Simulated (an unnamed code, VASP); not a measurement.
Two plane-wave programs on In

```
In
1.0
     3.43480    0.00000    0.00000
    -1.71740    2.97463    0.00000
     0.00000    0.00000   17.97198
In
7
Direct
  0.00000 0.00000 0.78571
  0.33333 0.66667 0.92857
  0.66667 0.33333 0.07143
  0.00000 0.00000 0.21429
  0.66667 0.33333 0.35714
  0.00000 0.00000 0.50000
  0.33333 0.66667 0.64286
```

Alike in both runs: task relaxation of cell and atoms; functional PBE; k mesh 12 × 12 × 2; occupations gaussian, width 0.1 eV; no spin polarisation.

```csv
,VASP,unnamed code
version,VASP 6.6.1,unnamed code
potentials or method,"VASP PAW PBE potentials, release 64 (In_d)","scalar-relativistic, plane waves, PAW"
plane-wave cutoff (eV),600,420
valence electrons in the cell,91,91
```

```tsv
	VASP	unnamed code	unnamed code less VASP
gap on the k mesh at the Fermi level, each at its own relaxed structure (eV)	none	none	-
relaxed volume (Å³/atom)	27.53	27.56	+0.030
relaxed length of the cell vector where the two differ most in proportion (Å)	19.025	19.063	+0.0375
```

A gap of «none» marks a metal or a gap that the smearing closes.

Cost of the runs:

|  | VASP | unnamed code |
| --- | --- | --- |
| wall time | not given | 116 s |
| run on | 1 core | 1 thread |
| processor | virtual AMD Turin | Arm Neoverse V2 |
| launch command | `mpirun -np 1 vasp_std > vasp.out` | `dft run input.yaml --threads 1 --pin off --max-ram 2560MiB --backend cpu --events-out ev --progress --plain --runs-dir out` |

Each time is that of a single run on a shared host, so it is rough. The unnamed code's time covers its whole relaxation, of 7 steps. The unnamed code was a development build. These times show the scale of the cost.
